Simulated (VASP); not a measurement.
Runs of VASP 6.6.1 on CdAu. The structure is that of space group Pmma (No. 51), or close to it. The cells are those of the table. 

| cell | gap on the mesh (eV) | pressure (GPa) | largest force (eV/Å) |
| --- | --- | --- | --- |
| a = 4.600, b = 3.045, c = 4.697 Å, 4 atoms | none | 22.0 | 0.24 |
| a = 4.804, b = 3.180, c = 4.905 Å, 4 atoms | none | 0.9 | 0.24 |
| a = 4.764, b = 3.154, c = 4.864 Å, 4 atoms | none | 3.8 | 0.24 |
| a = 4.843, b = 3.206, c = 4.944 Å, 4 atoms | none | -1.6 | 0.24 |
| a = 4.724, b = 3.127, c = 4.824 Å, 4 atoms | none | (a) | 0.24 |
| a = 4.684, b = 3.101, c = 4.782 Å, 4 atoms | none | 11.4 | 0.25 |
| a = 4.881, b = 3.231, c = 4.983 Å, 4 atoms | none | (b) | 0.24 |
| a = 4.642, b = 3.073, c = 4.740 Å, 4 atoms | none | 16.3 | 0.24 |

Alike in all rows: task single point; level r2SCAN; potentials or basis VASP PAW PBE potentials, release 64 (Cd, Au); no spin polarisation; k mesh 5 × 7 × 5; cutoff (eV) 520; smearing fermi-dirac 0.1 eV.

Estimate the missing entries.

(a) 7.3; (b) -3.8.

Caveats: the PAW data sets were made with another functional, which shifts forces and pressure a little; spin-orbit coupling is left out, which moves the levels of the heavy elements; the cell stands under pressure (at least some runs); the cell stands under tension (at least some runs).

A k mesh can miss the band edges, and the runs leave out spin-orbit coupling on Au, Cd.

A gap of «none» marks levels without a gap at the run's occupations.

Cost: 8 timed runs behind this (r2SCAN single point; inputs of 4 atoms) took 72 to 88 s of wall time each (median 76 s), on one MPI rank of Intel Xeon 6975P-C (Granite Rapids). Launch command: `mpirun -np 1 vasp_std > vasp.out`. The hosts were shared with other jobs, which can slow a run.
